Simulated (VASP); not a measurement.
Set up this calculation in VASP 6.6.1, as the native input.

- Task: single point
- Functional: PBE
- Potentials or basis: VASP PAW PBE potentials, release 64 (Mg, O)
- Cutoff: 520 eV
- k mesh: 9 × 9 × 1
- Occupations: gaussian, width 0.02 eV
- Spin: no spin polarisation
- Dipole correction: yes
- Further INCAR settings: ALGO = Normal; EDIFF = 1e-06; NBANDS = 11; NELMDL = -8

The structure of MgO lies in POSCAR:

```
MgO
1.0
    3.3060000000      0.0000000000      0.0000000000
   -1.6530000000      2.8630799849      0.0000000000
    0.0000000000      0.0000000000     28.0000000000
Mg O
1 1
Direct
    0.3333333333      0.6666666667      0.5153035714
    0.6666666667      0.3333333333      0.4846964286
```

These files were run (other wordings do the same):

INCAR

```
SYSTEM = MgO
PREC     = Accurate       ! precision mode
ENCUT    = 520            ! plane-wave cutoff, eV
EDIFF    = 1E-6           ! SCF threshold, eV
ISMEAR   = 0              ! smearing method
SIGMA    = 0.02           ! smearing width, eV
LREAL    = .False.        ! projectors in reciprocal space
LASPH    = .True.         ! aspherical terms in the spheres
NELM     = 120            ! most SCF steps
ALGO     = Normal         ! electronic algorithm
ISIF     = 2              ! what is computed and relaxed
LWAVE    = .False.        ! write WAVECAR
LCHARG   = .False.        ! write CHGCAR
LDIPOL   = .True.       
IDIPOL   = 3            
DIPOL    = 0.5 0.5 0.500
GGA      = PE             ! functional
NBANDS   = 11             ! bands
GGA_COMPAT= .False.      
NELMDL   = -8
```

KPOINTS

```
regular mesh
0
Gamma
  9 9 1
  0 0 0
```

Potentials or basis: VASP PAW PBE potentials, release 64 (Mg, O).

Command:

```sh
$ cat potpaw_PBE.64/Mg/POTCAR potpaw_PBE.64/O/POTCAR > POTCAR
$ mpirun -np 1 vasp_std > vasp.out
```

It gave:

```json
{
  "Largest force": "3.992 eV/Å",
  "Band gap on the k mesh": "0.61 eV"
}
```

Caveat: semilocal functionals underestimate gaps, and a narrow one can read as zero.

It took 2.9 min on 1 thread of Intel Xeon 8481C, on a shared host, peak memory 0.4 GiB.
